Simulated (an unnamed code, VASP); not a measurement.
**Two plane-wave programs on P**

```
CELL_PARAMETERS angstrom
-3.31043 0.00000 0.00000
0.00000 0.00000 -4.55777
0.00000 -11.78544 0.00000
ATOMIC_POSITIONS crystal
P 0.00000 0.08628 0.80826
P 0.50000 0.08628 0.32947
P 0.00000 0.41372 0.32947
P 0.50000 0.41372 0.80826
P 0.00000 0.91372 0.62810
P 0.50000 0.91372 0.14931
P 0.00000 0.58628 0.14931
P 0.50000 0.58628 0.62810
```

Alike in both runs: task single point; functional PBE; k mesh 10 × 7 × 3; occupations gaussian, width 0.03 eV; no spin polarisation.

|  | VASP | unnamed code |
| --- | --- | --- |
| version | VASP 6.6.1 | unnamed code |
| potentials or method | VASP PAW PBE potentials, release 64 (P) | scalar-relativistic, plane waves, PAW |
| plane-wave cutoff (eV) | 520 | 420 |
| valence electrons in the cell | 40 | 40 |

|  | VASP | unnamed code | unnamed code less VASP |
| --- | --- | --- | --- |
| gap on the k mesh at the Fermi level (eV) | 0.23 | 0.22 | -0.016 |
| least direct gap on the mesh (eV) | 0.23 | 0.22 | -0.016 |
| pressure (GPa) | -0.3 | 0.0 | +0.30 |
| traceless stress, the component that is largest in VASP (GPa) | -0.21 | -0.22 | -0.005 |
| rms of the force components (eV/Å) | 0.039 | 0.012 | -0.0274 |

Atom by atom the forces differ by 0.029 eV/Å (rms over components).

How long it took:

|  | VASP | unnamed code |
| --- | --- | --- |
| wall time | not given | 11 s |
| run on | 1 core | 2 threads |
| processor | Intel Xeon Platinum 8488C (Sapphire Rapids) | Intel Xeon Platinum 8259CL (Skylake/Cascade Lake) |
| launch command | `mpirun -np 1 vasp_std > vasp.out` | `dft run input.yaml --threads 2 --pin off --max-ram 5120MiB --backend cpu --events-out ev --progress --plain --runs-dir out` |

Each time is that of a single run on a shared host, so it is rough. A run may also have computed things that aren't shown. The unnamed code was a development build. These times show the scale of the cost.
